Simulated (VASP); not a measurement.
Write the native input for VASP 6.6.1 that does the following.

```yaml
Task: relaxation of cell and atoms
Functional: PBE
Potentials_or_basis: VASP PAW PBE potentials, release 64 (B, H)
Cutoff: 500 eV
k_mesh: 16 × 16 × 16
Occupations: gaussian, width 0.1 eV
Spin: no spin polarisation
Dipole_correction: no
Further_INCAR_settings: ALGO = Normal; EDIFF = 1e-07; IBRION = 2; EDIFFG = -0.01; NSW = 100; ISIF = 3
```

The structure of BH3 lies in POSCAR:

```
BH3
1.0
    2.8057091107      0.0000000000      0.0000000000
    0.0000000000      2.8057091107      0.0000000000
    0.0000000000      0.0000000000      2.8057091107
B H
1 3
Direct
    0.5000000000      0.5000000000      0.5000000000
    0.0000000000      0.5000000000      0.5000000000
    0.5000000000      0.0000000000      0.5000000000
    0.5000000000      0.5000000000      0.0000000000
```

The cell was generated, and may not be a known phase.

These files were run (other wordings do the same):

INCAR

```
SYSTEM = BH3
  PREC = Accurate
  ENCUT = 500
  EDIFF = 1E-7
  ISMEAR = 0
  SIGMA = 0.1
  LREAL = .False.
  LASPH = .True.
  NELM = 120
  ALGO = Normal
  ISIF = 3
  LWAVE = .False.
  LCHARG = .False.
  GGA = PE
  IBRION = 2
  NSW = 100
  EDIFFG = -0.01
  GGA_COMPAT = .False.
  NELMIN = 4
```

KPOINTS

```
regular mesh
0
Gamma
  16 16 16
  0 0 0
```

Potentials or basis: VASP PAW PBE potentials, release 64 (B, H).

The run is started by

```sh
$ cat potpaw_PBE.64/B/POTCAR potpaw_PBE.64/H/POTCAR > POTCAR
$ mpirun -np 1 vasp_std > vasp.out
```

Results of the run:

```yaml
Pressure_after_relaxing: 0.0 GPa
Band_gap_on_the_k_mesh: zero (bands 3 and 4 overlap by 4.44 eV)
```

Caveat: the relaxation stopped at its first step, so nothing moved.

It took 13 s on 1 thread of Intel Xeon 8481C (shared host), peak memory 0.14 GiB.
